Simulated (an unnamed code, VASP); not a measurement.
# One calculation of Zr, two programs

The input POSCAR:

```
Zr
1.0
   -2.8067140066      2.8067140066      1.5311143010
    2.8067140066     -2.8067140066      1.5311143010
    2.8067140066      2.8067140066     -1.5311143010
Zr
2
Direct
    0.0000000000      0.0000000000      0.0000000000
    0.7500000000      0.2500000000      0.5000000000
```

File INCAR.step1:

```
PREC = Accurate
ENCUT = 600
ISMEAR = 0
SIGMA = 0.1
LREAL = False
LASPH = True
NELM = 80
GGA = PE
ALGO = Normal
EDIFF = 1E-4
LWAVE = True
LCHARG = False
KPAR = 4
```

Contents of INCAR.step2:

```
PREC = Accurate
ENCUT = 600
EDIFF = 1E-7
ISMEAR = 0
SIGMA = 0.1
LREAL = False
LASPH = True
NELM = 80
ALGO = Normal
ISIF = 3
LWAVE = False
LCHARG = False
METAGGA = R2SCAN
LMIXTAU = True
IBRION = 2
NSW = 100
EDIFFG = -0.01
ISTART = 1
KPAR = 4
```

KPOINTS

```
Automatic mesh
0
Gamma
  20 20 20
```

Input for the unnamed code:

```yaml
crystal:
  lattice:
    - [-2.8067140066, 2.8067140066, 1.531114301]
    - [2.8067140066, -2.8067140066, 1.531114301]
    - [2.8067140066, 2.8067140066, -1.531114301]
  atoms:
    - { symbol: Zr, position: [0.0, 0.0, 0.0] }
    - { symbol: Zr, position: [0.75, 0.25, 0.5] }
basis:
  ecutwfc: 500
kpoints:
  mp_grid: { grid: [20, 20, 20] }
hamiltonian:
  xc: r2scan
scf:
  occupations: { method: gaussian, width: 0.1 }
output:
  forces: true
  stress: true
  eigenvalues: true
relax:
  adjacent_minimum: "off"
  f_tol: 0.01
  max_steps: 80
  cell: { stress_tol: 0.05 }
```

Alike in both runs: task relaxation of cell and atoms; functional r2SCAN; k mesh 20 × 20 × 20; occupations gaussian, width 0.1 eV; no spin polarisation.

|  | VASP | unnamed code |
| --- | --- | --- |
| version | VASP 6.6.1 | unnamed code |
| potentials or method | VASP PAW PBE potentials, release 64 (Zr_sv) | scalar-relativistic, plane waves, PAW |
| plane-wave cutoff (eV) | 600 | 500 |
| valence electrons in the cell | 24 | 24 |

```csv
,VASP,unnamed code,unnamed code less VASP
"gap on the k mesh at the Fermi level, each at its own relaxed structure (eV)",none,none,-
relaxed volume (Å³/atom),23.38,23.38,-0.001
relaxed length of the cell vector where the two differ most in proportion (Å),4.187,4.187,-0.0005
```

VASP's potentials were made for PBE, not for r2SCAN. A gap of «none» marks a metal or a gap that the smearing closes.
